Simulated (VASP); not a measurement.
Wanted: the native input for a VASP 6.6.1 run.

* Task: single point
* Functional: revPBE
* Potentials or basis: VASP PAW PBE potentials, release 64 (Fe)
* Cutoff: 520 eV
* k mesh: 19 × 19 × 6
* Occupations: fermi-dirac, width 0.1 eV
* Spin: no spin polarisation
* Dipole correction: no
* Further INCAR settings: ALGO = Normal; EDIFF = 1e-06; NBANDS = 24

The structure of Fe lies in POSCAR:

```
Fe
1.0
    2.4634758803      0.0000000000      0.0000000000
   -1.2317379402      2.1334326940      0.0000000000
    0.0000000000      0.0000000000      7.9300224842
Fe
4
Direct
    1.0000000000      1.0000000000      0.0000000000
    1.0000000000      1.0000000000      0.5000000000
    0.3333333333      0.6666666667      0.2500000000
    0.6666666667      0.3333333333      0.7500000000
```

This isn't the form of Fe at room conditions, which is bcc.

The input as run:

INCAR

```
SYSTEM = Fe
ALGO = Normal
EDIFF = 1E-6
ENCUT = 520
GGA = RE
ISIF = 2
ISMEAR = -1
LASPH = .TRUE.
LCHARG = .TRUE.
LELF = .TRUE.
LREAL = .FALSE.
LVHAR = .TRUE.
LWAVE = .FALSE.
NBANDS = 24
NELM = 60
PREC = Accurate
SIGMA = 0.1
```

KPOINTS

```
k-points
0
G
  19 19 6
  0 0 0
```

Potentials or basis: VASP PAW PBE potentials, release 64 (Fe).

Launch:

```bash
$ cat potpaw_PBE.64/Fe/POTCAR > POTCAR
$ mpirun -np 1 vasp_std > vasp.out
```

Results of the run:

```
Pressure               : -0.6 GPa
Band gap on the k mesh : zero (bands 16 and 17 overlap by 1.65 eV)
```

Caveat: the PAW data sets were made with another functional, which shifts forces and pressure a little; the run has no spin polarisation.

It took 3.1 min on 1 thread of Intel Xeon 8259CL, on a shared host, peak memory 0.24 GiB.
